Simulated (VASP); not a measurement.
# ZrC (Fm-3m) in VASP: relaxation of cell and atoms with LDA

Aim: the relaxation of cell and atoms of ZrC with LDA.

Everything below comes from runs of VASP 6.6.1. Logs are shortened: lines on timing, memory, paths and dates and some standing lists are left out, and cuts for length are marked.

### 1 The cell of the first run

It takes space group Fm-3m (No. 225, cubic). Conventional cell: a = 4.700 Å, b = 4.700 Å, c = 4.700 Å, α = 90.00°, β = 90.00°, γ = 90.00°. Zr (site symmetry m-3m) has 6 C at 2.35 Å within 3.1 Å. C (site symmetry m-3m) has 6 Zr at 2.35 Å within 3.1 Å.

### 2 Relaxation of cell and atoms, LDA

The input, INCAR:

```
SYSTEM = ZrC
ALGO     = Normal         ! electronic algorithm
EDIFF    = 1E-7           ! SCF threshold, eV
EDIFFG   = -0.05          ! ionic threshold
ENCUT    = 600            ! plane-wave cutoff, eV
GGA      = CA             ! functional
GGA_COMPAT= .False.      
IBRION   = 2              ! ionic algorithm
ISIF     = 3              ! what is computed and relaxed
ISMEAR   = 0              ! smearing method
LASPH    = .True.         ! aspherical terms in the spheres
LCHARG   = .False.        ! write CHGCAR
LREAL    = .False.        ! projectors in reciprocal space
LWAVE    = .False.        ! write WAVECAR
NELM     = 120            ! most SCF steps
NELMIN   = 4            
NSW      = 100            ! ionic steps
PREC     = Accurate       ! precision mode
SIGMA    = 0.1            ! smearing width, eV
```

The input, KPOINTS:

```
k-points
0
Gamma
  8 8 8
  0 0 0
```

The input, POSCAR:

```
ZrC
1.0
    0.0000000000      2.3502110000      2.3502110000
    2.3502110000      0.0000000000      2.3502110000
    2.3502110000      2.3502110000      0.0000000000
Zr C
1 1
Direct
    0.5000000000      0.5000000000      0.5000000000
    0.0000000000      0.0000000000      0.0000000000
```

Potentials or basis: VASP PAW LDA potentials, release 64 (Zr_sv, C).

Started as:

```sh
$ cat potpaw_LDA.64/Zr_sv/POTCAR potpaw_LDA.64/C/POTCAR > POTCAR
$ mpirun -np 1 vasp_std > vasp.out
```

OUTCAR:

```text
SYSTEM = ZrC
   EDIFF = 1E-7
   EDIFFG = -0.05
   ENCUT = 600
   GGA = CA
   IBRION = 2
   ISIF = 3
   ISMEAR = 0
   LASPH = .True.
   LREAL = .False.
   NELM = 120
   NELMIN = 4
   NSW = 100
   PREC = Accurate

 ion  position               nearest neighbor table
   1  0.500  0.500  0.500-   2 2.35   2 2.35   2 2.35   2 2.35   2 2.35   2 2.35
   2  0.000  0.000  0.000-   1 2.35   1 2.35   1 2.35   1 2.35   1 2.35   1 2.35

  LATTYP: Found a face centered cubic cell.
 ALAT       =     4.7004220000

  Lattice vectors:

 A1 = (   0.0000000000,   2.3502110000,   2.3502110000)
 A2 = (   2.3502110000,   0.0000000000,   2.3502110000)
 A3 = (   2.3502110000,   2.3502110000,   0.0000000000)

Analysis of symmetry for initial positions (statically):
=====================================================================
 Subroutine PRICEL returns:
 Original cell was already a primitive cell.

 Routine SETGRP: Setting up the symmetry group for a
 face centered cubic supercell.

 Subroutine GETGRP returns: Found 48 space group operations
 (whereof 48 operations were pure point group operations)
 out of a pool of 48 trial point group operations.

The static configuration has the point symmetry O_h .

Analysis of symmetry for dynamics (positions and initial velocities):
=====================================================================
 Subroutine PRICEL returns:
 Original cell was already a primitive cell.

 Routine SETGRP: Setting up the symmetry group for a
 face centered cubic supercell.

 Subroutine GETGRP returns: Found 48 space group operations
 (whereof 48 operations were pure point group operations)
 out of a pool of 48 trial point group operations.

The dynamic configuration has the point symmetry O_h .

 Subroutine INISYM returns: Found 48 space group operations
 (whereof 48 operations are pure point group operations),
 and found     1 'primitive' translations

----------------------------------------------------------------------------------------

                                     Primitive cell

  volume of cell :      25.9627

  direct lattice vectors                    reciprocal lattice vectors
     0.000000000  2.350211000  2.350211000    -0.212746855  0.212746855  0.212746855
     2.350211000  0.000000000  2.350211000     0.212746855 -0.212746855  0.212746855
     2.350211000  2.350211000  0.000000000     0.212746855  0.212746855 -0.212746855

  length of vectors
     3.323700271  3.323700271  3.323700271     0.368488363  0.368488363  0.368488363

  position of ions in fractional coordinates (direct lattice)
     0.500000000  0.500000000  0.500000000
     0.000000000  0.000000000  0.000000000

  ion indices of the primitive-cell ions
   primitive index   ion index
                 1           1
                 2           2

----------------------------------------------------------------------------------------

 KPOINTS: k-points

Automatic generation of k-mesh.
 Grid dimensions read from file:
 generate k-points for:    8    8    8

 Generating k-lattice:

  Cartesian coordinates                     Fractional coordinates (reciprocal lattice)
    -0.026593357  0.026593357  0.026593357     0.125000000  0.000000000  0.000000000
     0.026593357 -0.026593357  0.026593357     0.000000000  0.125000000  0.000000000
     0.026593357  0.026593357 -0.026593357     0.000000000  0.000000000  0.125000000

  Length of vectors
     0.046061045  0.046061045  0.046061045

  Shift w.r.t. Gamma in fractional coordinates (k-lattice)
     0.000000000  0.000000000  0.000000000

 Subroutine IBZKPT returns following result:
 ===========================================

 Found     29 irreducible k-points:

 Following reciprocal coordinates:
            Coordinates               Weight
  0.000000  0.000000  0.000000      1.000000
  0.125000  0.000000  0.000000      8.000000
  0.250000  0.000000  0.000000      8.000000
  0.375000  0.000000  0.000000      8.000000
  0.500000  0.000000  0.000000      4.000000
  0.125000  0.125000  0.000000      6.000000
[... 16 lines left out ...]
  0.500000  0.250000  0.125000     48.000000
 -0.375000  0.250000  0.125000     24.000000
 [... further k-points ...]
   k-points           NKPTS =     29   k-points in BZ     NKDIM =     29   number of bands    NBANDS=     12
   number of dos      NEDOS =    301   number of ions     NIONS =      2
   total plane-waves  NPLWV =  21952
   dimension x,y,z NGX =    28 NGY =   28 NGZ =   28
   dimension x,y,z NGXF=    56 NGYF=   56 NGZF=   56
   ions per type =               1   1
   NGX,Y,Z   is equivalent  to a cutoff of  14.01, 14.01, 14.01 a.u.
   NGXF,Y,Z  is equivalent  to a cutoff of  28.01, 28.01, 28.01 a.u.
 SYSTEM =  ZrC
   PREC   = accura    normal or accurate (medium, high low for compatibility)
   ISTART =      0    job   : 0-new  1-cont  2-samecut
   ICHARG =      2    charge: 1-file 2-atom 10-const
   ISPIN  =      1    spin polarized calculation?
   LNONCOLLINEAR =      F non collinear calculations
   LSORBIT =      F    spin-orbit coupling
   LASPH  =      T    aspherical Exc in radial PAW
   ENCUT  =  600.0 eV  44.10 Ry    6.64 a.u.   6.64  6.64  6.64*2*pi/ulx,y,z
   NELM   =    120;   NELMIN=  4; NELMDL= -5     # of ELM steps
   EDIFF  = 0.1E-06   stopping-criterion for ELM
   LREAL  =      F    real-space projection
   EDIFFG = -.5E-01   stopping-criterion for IOM
   NSW    =    100    number of steps for IOM
   IBRION =      2    ionic relax: 0-MD 1-quasi-New 2-CG
   NFREE  =      1    steps in history (QN), initial steepest desc. (CG)
   ISIF   =      3    stress and relaxation
   ISYM   =      2    0-nonsym 1-usesym 2-fastsym
   POTIM  = 0.5000    time-step for ionic-motion
   TEBEG  =    0.0;   TEEND  =   0.0 temperature during run
   PSTRESS=    0.0 pullay stress
   NELECT =      16.0000    total number of electrons
   NUPDOWN=      -1.0000    fix difference up-down
   EMIN   =  10.00;   EMAX   =-10.00  energy-range for DOS
   EFERMI =   0.00;   METHOD = LEGACY
   ISMEAR =     0;   SIGMA  =   0.10  broadening in eV -4-tet -1-fermi 0-gaus
   EFERMI_NEDOS =   21; number of points for ismear=-14 and -15
   IALGO  =     38    algorithm
   IMIX   =      4    mixing-type and parameters
     AMIX     =   0.40;   BMIX     =  1.00
     AMIX_MAG =   1.60;   BMIX_MAG =  1.00
  volume/ion in A,a.u.               =      12.98        87.60
  Fermi-wavevector in a.u.,A,eV,Ry     =   1.393150  2.632672 26.407109  1.940868
  Thomas-Fermi vector in A             =   2.516824
   LORBIT       =      0    0 simple, 1 ext, 2 COOP (PROOUT), +10 PAW based schemes
   GGA     = CA    functional components
   LHFCALC =     F    Hartree Fock is set to
   AEXX    =    0.0000 exact exchange contribution
   IVDW    =     0    specifies the selected vdW correction
   LEPSILON=     F    determine dielectric tensor
   LRPA    =     F    only Hartree local field effects (RPA)
 conjugate gradient relaxation of ions
 non-spin polarized calculation
 Gauss-broadening in eV      SIGMA  =   0.10
  energy-cutoff  :      600.00
  volume of cell :       25.96
 maximum number of plane-waves:       893
   NGX = 13   NGY = 13   NGZ = 13

--------------------------------------- Ionic step        1  -------------------------------------------

 number of electron      16.0000000 magnetization

 Free energy of the ion-electron system (eV)
  ---------------------------------------------------
  ext. energy  EPLUGINS =         0.00000000
  ---------------------------------------------------
  free energy    TOTEN  =       -21.25444182 eV

  energy without entropy =      -21.25242284  energy(sigma->0) =      -21.25343233

------------------------ aborting loop because EDIFF is reached ----------------------------------------

  FORCE on cell =-STRESS in cart. coord.  units (eV):
  Direction    XX          YY          ZZ          XY          YZ          ZX
  --------------------------------------------------------------------------------------
  -------------------------------------------------------------------------------------
  Total       -1.3238799     -1.3238799     -1.3238799      0.0000000     -0.0000000      0.0000000
  in kB      -81.6974730    -81.6974730    -81.6974730      0.0000000     -0.0000000      0.0000000
  external PRESSURE =     -81.6974730 kB  Pullay stress =       0.0000000 kB
[... 21 lines left out ...]
  energy  without entropy=      -21.2524228429  energy(sigma->0) =      -21.25343233

--------------------------------------- Ionic step        2  -------------------------------------------

 number of electron      16.0000000 magnetization

 E-fermi :  10.5810     XC(G=0): -12.8384

 val. band max:       10.5515162574   @ k =   0.3750   0.3750   0.0000
 cond. band min:      10.8192180955   @ k =   0.5000   0.5000   0.0000
 fundamental gap:      0.2677018381
 Fermi energy:        10.5809949746

 k-point     1 :       0.0000    0.0000    0.0000
  band No.  band energies     occupation
      1     -36.8325      2.00000
      2     -14.6072      2.00000
      3     -14.6072      2.00000
      4     -14.6072      2.00000
      5      -0.8504      2.00000
      6      11.5867      0.00000
      7      11.5867      0.00000
      8      11.5867      0.00000
      9      11.6790      0.00000
     10      11.6790      0.00000
     11      11.6790      0.00000
     12      13.6997      0.00000
[... 378 lines left out ...]
  energy  without entropy=      -21.1999042778  energy(sigma->0) =      -21.20091776

--------------------------------------- Ionic step        3  -------------------------------------------

 number of electron      16.0000000 magnetization

 Free energy of the ion-electron system (eV)
  ---------------------------------------------------
  ext. energy  EPLUGINS =         0.00000000
  ---------------------------------------------------
  free energy    TOTEN  =       -21.27832552 eV

  energy without entropy =      -21.27623546  energy(sigma->0) =      -21.27728049

 E-fermi :   9.8067     XC(G=0): -12.5291

 val. band max:        9.7756765618   @ k =   0.1250   0.1250   0.0000
 cond. band min:       9.9753666071   @ k =   0.5000   0.5000   0.0000
 fundamental gap:      0.1996900453
 Fermi energy:         9.8066802357

 k-point     1 :       0.0000    0.0000    0.0000
  band No.  band energies     occupation
      1     -37.8161      2.00000
      2     -15.6500      2.00000
      3     -15.6500      2.00000
      4     -15.6500      2.00000
      5      -1.4124      2.00000
      6      10.8107      0.00000
      7      10.8107      0.00000
      8      10.8107      0.00000
      9      10.9043      0.00000
     10      10.9043      0.00000
     11      10.9043      0.00000
     12      12.7554      0.00000
[... 374 lines left out ...]
  FREE ENERGIE OF THE ION-ELECTRON SYSTEM (eV)
  ---------------------------------------------------
  free  energy   TOTEN  =       -21.2783255199 eV

  energy  without entropy=      -21.2762354568  energy(sigma->0) =      -21.27728049

 reached required accuracy - stopping structural energy minimisation
```

It took 16 s on 1 thread of Intel Xeon 8481C, shared host; peak memory 0.16 GiB.

What came out:

* Free energy: -21.2783 eV
* Relaxed volume: 12.54 Å³/atom
* Relaxed cell: a = 3.285 Å, b = 3.285 Å, c = 3.285 Å, α = 60.00°, β = 60.00°, γ = 60.00°
* Space group after relaxing (to 0.1 Å): Fm-3m (No. 225)
* Energy gained by relaxing: 11.9 meV/atom
* Ionic steps: 3
* Pressure after relaxing: -0.2 GPa
* Band gap on the k mesh: zero (bands 8 and 9 overlap by 1.33 eV)

Step by step:
```tsv
step	energy change (eV)	largest force (eV/Å)	pressure (GPa)	volume (Å³)
1	0.0000	0.0000	-8.17	25.96
2	0.0525	0.0000	17.19	23.55
3	-0.0239	0.0000	-0.16	25.07
```

Final structure:
```
CELL_PARAMETERS angstrom
0.00000 2.32296 2.32296
2.32296 0.00000 2.32296
2.32296 2.32296 0.00000
ATOMIC_POSITIONS crystal
Zr 0.50000 0.50000 0.50000
C 0.00000 0.00000 0.00000
```

LDA usually gives volumes a few per cent too small. Zero-point motion and thermal expansion aren't in these numbers.

The gap in the log of VASP goes by the Fermi energy; the results here count the filled bands.